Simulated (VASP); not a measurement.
A run of VASP 6.6.1:

The input INCAR:

```
SYSTEM = CS2
ALGO = Normal
EDIFF = 1E-6
ENCUT = 520
GGA = PE
GGA_COMPAT = .False.
ISIF = 2
ISMEAR = -1
IVDW = 12
LASPH = .True.
LCHARG = .False.
LREAL = .False.
LWAVE = .False.
NBANDS = 101
NELM = 120
PREC = Accurate
SIGMA = 0.05
```

Contents of KPOINTS:

```
k-points
0
Gamma
  1 1 1
  0 0 0
```

File POSCAR:

```
CS2
1.0
   10.0000000000      0.0000000000      0.0000000000
    0.0000000000     10.0000000000      0.0000000000
    0.0000000000      0.0000000000     10.0000000000
S C
20 10
Direct
    0.2101000000      0.5890400000      0.9281700000
    0.0877700000      0.6856700000      0.6579300000
    0.7801200000      0.9030400000      0.6511600000
    1.0208600000      1.0755000000      0.5287400000
    0.8512000000      0.4504400000      1.0093300000
    0.9187100000      0.3639100000      0.7143300000
    0.5172600000     -0.1802600000     -0.1499100000
    0.6039600000     -0.0019900000      0.0974600000
    0.6933400000      0.2727300000      0.4973900000
    0.9129300000      0.2461200000      0.2765500000
    0.1034000000      0.9837400000      0.2203400000
   -0.0450200000      0.9103900000     -0.0396100000
    0.5059500000      0.6651400000      0.5022600000
    0.5673500000      0.6130800000      0.2011300000
    0.4626000000      0.2482900000      0.8537100000
    0.2319100000      0.3440100000      0.6741200000
    0.3846000000      0.0217200000      0.5228200000
    0.3863800000      0.1663700000      0.2467600000
    0.1442900000      0.5584500000      0.2977200000
   -0.1183500000      0.6775800000      0.4188000000
    0.1525000000      0.6364400000      0.7945700000
    0.9052100000      0.9897900000      0.6043800000
    0.8961100000      0.4062800000      0.8588000000
    0.5504400000     -0.0847900000     -0.0328400000
    0.8022200000      0.2506400000      0.3953300000
    0.0295900000      0.9558500000      0.0909900000
    0.5535500000      0.6365500000      0.3557100000
    0.3486800000      0.2874600000      0.7561100000
    0.3726000000      0.0950400000      0.3863000000
    0.0117500000      0.6174600000      0.3638000000
```

Potentials or basis: VASP PAW PBE potentials, release 64 (S, C).

Run with:

```bash
$ cat potpaw_PBE.64/S/POTCAR potpaw_PBE.64/C/POTCAR > POTCAR
$ mpirun -np 1 vasp_gam > vasp.out
```

Hardware: 1 thread of Intel Xeon 8481C, on a shared host.

Problem. Estimate the wall time of this run.

Solution. Wall time 3.1 min on 1 thread of Intel Xeon 8481C, on a shared host, peak memory 0.89 GiB. Counts: scf iterations 18, k points 1.
